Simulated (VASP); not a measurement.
# LaPSe4 (I-4) in VASP: relaxation of cell and atoms with PBE

Aim: the relaxation of cell and atoms of LaPSe4 with PBE.

Everything below comes from runs of VASP 6.6.1. Logs are shortened: lines on timing, memory, paths and dates and some standing lists are left out, and cuts for length are marked.

### Step 1. The cell of the first run

The structure is tetragonal, space group I-4 (No. 82). Conventional cell: a = 6.837 Å, b = 6.837 Å, c = 7.369 Å, α = 90.00°, β = 90.00°, γ = 90.00°. Within 4.1 Å of La (site symmetry -4) lie 8 Se at 3.08 to 3.51 Å and 4 P at 3.88 Å. P (site symmetry -4) has 4 Se at 2.26 Å within 3.0 Å. Se (site symmetry 1) has 1 P at 2.26 Å and 1 La at 3.08 Å and 2 Se at 3.18 Å within 3.2 Å.

The cell was built from a structure type or drawn by symmetry, and may not be a known phase.

### Step 2. Relaxation of cell and atoms, PBE

INCAR

```
SYSTEM = LaPSe4
  PREC = Accurate
  ENCUT = 500
  EDIFF = 1E-7
  ISMEAR = 0
  SIGMA = 0.02
  LREAL = .False.
  LASPH = .True.
  NELM = 200
  ALGO = Normal
  ISIF = 3
  LWAVE = .False.
  LCHARG = .False.
  GGA = PE
  IBRION = 2
  NSW = 100
  EDIFFG = -0.01
  GGA_COMPAT = .False.
  NELMIN = 4
  LMAXMIX = 6
```

KPOINTS

```
regular mesh
0
Gamma
  6 6 6
  0 0 0
```

POSCAR

```
LaPSe4
1.0
   -3.4185290853      3.4185290853      3.6844332758
    3.4185290853     -3.4185290853      3.6844332758
    3.4185290853      3.4185290853     -3.6844332758
La P Se
1 1 4
Direct
    0.0000000000      0.0000000000      0.0000000000
    0.2500000000      0.7500000000      0.5000000000
    0.3568831713      0.4603662271      0.6076025300
    0.5396337729      0.1472363029      0.8965169442
    0.8527636971      0.7492806413      0.3923974700
    0.2507193587      0.6431168287      0.1034830558
```

Potentials or basis: VASP PAW PBE potentials, release 64 (La, P, Se).

Command:

```bash
cat potpaw_PBE.64/La/POTCAR potpaw_PBE.64/P/POTCAR potpaw_PBE.64/Se/POTCAR > POTCAR
mpirun -np 1 vasp_std > vasp.out
```

OUTCAR:

```text
SYSTEM = LaPSe4
   PREC = Accurate
   ENCUT = 500
   EDIFF = 1E-7
   ISMEAR = 0
   LREAL = .False.
   LASPH = .True.
   NELM = 200
   ISIF = 3
   GGA = PE
   IBRION = 2
   NSW = 100
   EDIFFG = -0.01
   NELMIN = 4

 ion  position               nearest neighbor table
   1  0.000  0.000  0.000-   6 3.08   5 3.08   3 3.08   4 3.08
   2  0.250  0.750  0.500-   3 2.26   5 2.26   4 2.26   6 2.26
   3  0.357  0.460  0.608-   2 2.26   1 3.08
   4  0.540  0.147  0.897-   2 2.26   1 3.08
   5  0.853  0.749  0.392-   2 2.26   1 3.08
   6  0.251  0.643  0.103-   2 2.26   1 3.08

  LATTYP: Found a body centered tetragonal cell.
 ALAT       =     6.8370581706
 C/A-ratio  =     1.0777832172

  Lattice vectors:

 A1 = (  -3.4185290853,   3.4185290853,   3.6844332758)
 A2 = (   3.4185290853,  -3.4185290853,   3.6844332758)
 A3 = (   3.4185290853,   3.4185290853,  -3.6844332758)

Analysis of symmetry for initial positions (statically):
=====================================================================
 Subroutine PRICEL returns:
 Original cell was already a primitive cell.

 Routine SETGRP: Setting up the symmetry group for a
 body centered tetragonal supercell.

 Subroutine GETGRP returns: Found  4 space group operations
 (whereof  4 operations were pure point group operations)
 out of a pool of 16 trial point group operations.

The static configuration has the point symmetry S_4 .

Analysis of symmetry for dynamics (positions and initial velocities):
=====================================================================
 Subroutine PRICEL returns:
 Original cell was already a primitive cell.

 Routine SETGRP: Setting up the symmetry group for a
 body centered tetragonal supercell.

 Subroutine GETGRP returns: Found  4 space group operations
 (whereof  4 operations were pure point group operations)
 out of a pool of 16 trial point group operations.

The dynamic configuration has the point symmetry S_4 .

 Subroutine INISYM returns: Found  4 space group operations
 (whereof  4 operations are pure point group operations),
 and found     1 'primitive' translations

----------------------------------------------------------------------------------------

                                     Primitive cell

  volume of cell :     172.2302

[... 115 lines left out ...]
     AMIX     =   0.40;   BMIX     =  1.00
     AMIX_MAG =   1.60;   BMIX_MAG =  1.00
  volume/ion in A,a.u.               =      28.71       193.71
  Fermi-wavevector in a.u.,A,eV,Ry     =   1.006294  1.901621 13.777648  1.012629
  Thomas-Fermi vector in A             =   2.139028
   LORBIT       =      0    0 simple, 1 ext, 2 COOP (PROOUT), +10 PAW based schemes
   GGA     = PE    functional components
   LHFCALC =     F    Hartree Fock is set to
   AEXX    =    0.0000 exact exchange contribution
   IVDW    =     0    specifies the selected vdW correction
   LEPSILON=     F    determine dielectric tensor
   LRPA    =     F    only Hartree local field effects (RPA)
 conjugate gradient relaxation of ions
 non-spin polarized calculation
 Gauss-broadening in eV      SIGMA  =   0.02
  energy-cutoff  :      500.00
  volume of cell :      172.23
 maximum number of plane-waves:      4404
 NGX is ok and might be reduce to    48
   NGX = 23   NGY = 23   NGZ = 23

--------------------------------------- Ionic step        1  -------------------------------------------

 number of electron      40.0000001 magnetization

 Free energy of the ion-electron system (eV)
  ---------------------------------------------------
  ext. energy  EPLUGINS =         0.00000000
  ---------------------------------------------------
  free energy    TOTEN  =       -29.18682226 eV

  energy without entropy =      -29.18682226  energy(sigma->0) =      -29.18682226

------------------------ aborting loop because EDIFF is reached ----------------------------------------

  FORCE on cell =-STRESS in cart. coord.  units (eV):
  Direction    XX          YY          ZZ          XY          YZ          ZX
  --------------------------------------------------------------------------------------
  -------------------------------------------------------------------------------------
  Total        0.0182224      0.0182224     -0.3856134      0.0000003     -0.0000000      0.0000000
  in kB        0.1695142      0.1695142     -3.5871823      0.0000025     -0.0000000      0.0000000
  external PRESSURE =      -1.0827180 kB  Pullay stress =       0.0000000 kB
[... 101 lines left out ...]
  FREE ENERGIE OF THE ION-ELECTRON SYSTEM (eV)
  ---------------------------------------------------
  free  energy   TOTEN  =       -29.1885480852 eV

  energy  without entropy=      -29.1885480852  energy(sigma->0) =      -29.18854809

[... ionic steps 4 to 10 ...]

--------------------------------------- Ionic step       11  -------------------------------------------

 number of electron      40.0000001 magnetization

------------------------ aborting loop because EDIFF is reached ----------------------------------------
[... 75 lines left out ...]
--------------------------------------- Ionic step       13  -------------------------------------------

 number of electron      40.0000001 magnetization

 Free energy of the ion-electron system (eV)
  ---------------------------------------------------
  ext. energy  EPLUGINS =         0.00000000
  ---------------------------------------------------
  free energy    TOTEN  =       -29.18995128 eV

  energy without entropy =      -29.18995128  energy(sigma->0) =      -29.18995128

 E-fermi :   4.0108     XC(G=0):  -8.8215

 val. band max:        3.9171537907   @ k =   0.0000   0.0000   0.0000
 cond. band min:       4.7815095140   @ k =   0.5000   0.5000   0.3333
 fundamental gap:      0.8643557233
 Fermi energy:         4.0107768966

 k-point     1 :       0.0000    0.0000    0.0000
  band No.  band energies     occupation
      1     -29.2287      2.00000
      2     -12.9470      2.00000
      3     -12.9470      2.00000
      4     -12.8791      2.00000
      5     -11.1962      2.00000
      6      -8.6799      2.00000
[... 637 lines left out ...]
     23       5.5334      0.00000
     24       5.5672      0.00000

 [... further k-points ...]

------------------------ aborting loop because EDIFF is reached ----------------------------------------

  FORCE on cell =-STRESS in cart. coord.  units (eV):
  Direction    XX          YY          ZZ          XY          YZ          ZX
  --------------------------------------------------------------------------------------
  -------------------------------------------------------------------------------------
  Total        0.0489548      0.0489548      0.0519749      0.0000002     -0.0000000     -0.0000000
  in kB        0.4599596      0.4599596      0.4883357      0.0000022     -0.0000000     -0.0000000
  external PRESSURE =       0.4694183 kB  Pullay stress =       0.0000000 kB
[... 21 lines left out ...]
  FREE ENERGIE OF THE ION-ELECTRON SYSTEM (eV)
  ---------------------------------------------------
  free  energy   TOTEN  =       -29.1899512823 eV

  energy  without entropy=      -29.1899512823  energy(sigma->0) =      -29.18995128

 reached required accuracy - stopping structural energy minimisation
```

CONTCAR:

```text
LaPSe4
   1.00000000000000
    -3.4317609484232414    3.4317611910897488    3.6198604839250095
     3.4317609484232414   -3.4317611910897488    3.6198604839250095
     3.4317611910897488    3.4317609484232414   -3.6198604839250095
  La              P               Se
     1     1     4
Direct
     0.0000000000000000    0.0000000000000000    0.0000000000000000
     0.2500000000000000    0.7500000000000000    0.5000000000000000
     0.3567661921267370    0.4599216428843303    0.6076211003749804
     0.5400783571156698    0.1476994574906500    0.8968445492424140
     0.8523005425093498    0.7491450917517568    0.3923788996250198
     0.2508549082482433    0.6432338078732631    0.1031554507575862

  0.00000000E+00  0.00000000E+00  0.00000000E+00
  0.00000000E+00  0.00000000E+00  0.00000000E+00
  0.00000000E+00  0.00000000E+00  0.00000000E+00
  0.00000000E+00  0.00000000E+00  0.00000000E+00
  0.00000000E+00  0.00000000E+00  0.00000000E+00
  0.00000000E+00  0.00000000E+00  0.00000000E+00
```

It took 38 min on 1 thread of Intel Xeon 8259CL, shared host; peak memory 0.47 GiB.

Results:

```yaml
Free_energy: -29.1900 eV
Relaxed_volume: 28.42 Å³/atom
Relaxed_cell: a = 6.055 Å, b = 6.055 Å, c = 6.055 Å, α = 110.94°, β = 110.94°, γ = 106.56°
Space_group_after_relaxing_to_0.1_Å: I-4 (No. 82)
Energy_gained_by_relaxing: 0.5 meV/atom
Ionic_steps: 13
Pressure_after_relaxing: 0.0 GPa
Largest_force_after_relaxing: 0.009 eV/Å
Band_gap_on_the_k_mesh: 0.86 eV (least direct gap 1.50 eV)
```

Forces on the atoms (eV/Å):
```
La   0.000  0.000  0.000
P    0.000  0.000  0.000
Se   0.007 -0.004 -0.004
Se  -0.004 -0.007  0.004
Se  -0.007  0.004 -0.004
Se   0.004  0.007  0.004
```

The path:
| step | energy change (eV) | largest force (eV/Å) | pressure (GPa) | volume (Å³) |
| --- | --- | --- | --- | --- |
| 1 | 0.0000 | 0.0315 | -0.11 | 172.23 |
| 2 | -0.0011 | 0.0216 | 0.02 | 171.75 |
| 3 | -0.0017 | 0.0418 | 0.18 | 171.13 |
| 4 | -0.0024 | 0.0262 | 0.08 | 171.22 |
| 5 | -0.0027 | 0.0197 | -0.11 | 171.41 |
| 6 | -0.0028 | 0.0143 | -0.06 | 171.36 |
| 7 | -0.0028 | 0.0153 | -0.04 | 171.24 |
| 8 | -0.0029 | 0.0167 | -0.01 | 171.10 |
| 9 | -0.0029 | 0.0198 | 0.03 | 170.83 |
| 10 | -0.0030 | 0.0168 | 0.00 | 170.81 |
| 11 | -0.0030 | 0.0187 | -0.02 | 170.79 |
| 12 | -0.0031 | 0.0140 | 0.01 | 170.66 |
| 13 | -0.0031 | 0.0093 | 0.05 | 170.52 |

Final structure:
```
La P Se
1.0
    -3.43176    3.43176    3.61986
     3.43176   -3.43176    3.61986
     3.43176    3.43176   -3.61986
La P Se
1 1 4
Direct
  0.00000 0.00000 0.00000
  0.25000 0.75000 0.50000
  0.35677 0.45992 0.60762
  0.54008 0.14770 0.89684
  0.85230 0.74915 0.39238
  0.25085 0.64323 0.10316
```

Levels at points of the mesh, in eV from the valence-band top:
| k point | band 17 | band 18 | band 19 | band 20 | band 21 | band 22 | band 23 | band 24 |
| --- | --- | --- | --- | --- | --- | --- | --- | --- |
| (0.00, 0.00, 0.00) | -1.57 | -0.78 | -0.78 | 0.00 | 1.50 | 1.55 | 1.65 | 1.66 |
| (0.50, 0.00, 0.00) | -1.73 | -1.65 | -1.05 | -0.68 | 1.15 | 1.58 | 1.65 | 1.65 |
| (0.50, 0.50, 0.00) | -1.68 | -1.34 | -1.05 | -0.92 | 1.45 | 1.47 | 1.65 | 1.66 |
| (0.50, 0.50, 0.50) | -2.17 | -1.53 | -0.80 | -0.80 | 0.88 | 1.58 | 1.58 | 1.63 |

Caveat: spin-orbit coupling is left out, which moves the levels of the heavy elements. A k mesh can miss the band edges.
